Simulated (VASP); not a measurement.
A run of VASP 6.6.1:

Contents of INCAR:

```
SYSTEM = CaMnP
ALGO = Normal
EDIFF = 1E-6
ENCUT = 500
GGA = PE
GGA_COMPAT = .FALSE.
ISIF = 2
ISMEAR = 0
LASPH = .TRUE.
LCHARG = .FALSE.
LREAL = .FALSE.
LWAVE = .FALSE.
NBANDS = 37
NELM = 120
PREC = Accurate
SIGMA = 0.1611
```

The input KPOINTS:

```
k-points
0
G
  8 8 5
  0 0 0
```

Contents of POSCAR:

```
CaMnP
1.0
    4.2855910000      0.0000000000      0.0000000000
    0.0000000000      4.2855910000      0.0000000000
    0.0000000000      0.0000000000      7.3208840000
P Mn Ca
2 2 2
Direct
    0.2500000000      0.2500000000      0.7118000000
    0.7500000000      0.7500000000      0.2882000000
    0.7500000000      0.2500000000      0.5000000000
    0.2500000000      0.7500000000      0.5000000000
    0.2500000000      0.2500000000      0.1636000000
    0.7500000000      0.7500000000      0.8364000000
```

Potentials or basis: VASP PAW PBE potentials, release 64 (P, Mn_pv, Ca_sv).

Launch:

```bash
$ cat potpaw_PBE.64/P/POTCAR potpaw_PBE.64/Mn_pv/POTCAR potpaw_PBE.64/Ca_sv/POTCAR > POTCAR
$ mpirun -np 1 vasp_std > vasp.out
```

Hardware: 1 thread of Intel Xeon 8259CL, with other jobs on the host.

How long does it take, and how much memory?

It took 5.9 min on 1 thread of Intel Xeon 8259CL, on a shared host, peak memory 0.34 GiB. Counts: scf iterations 18, k points 45.
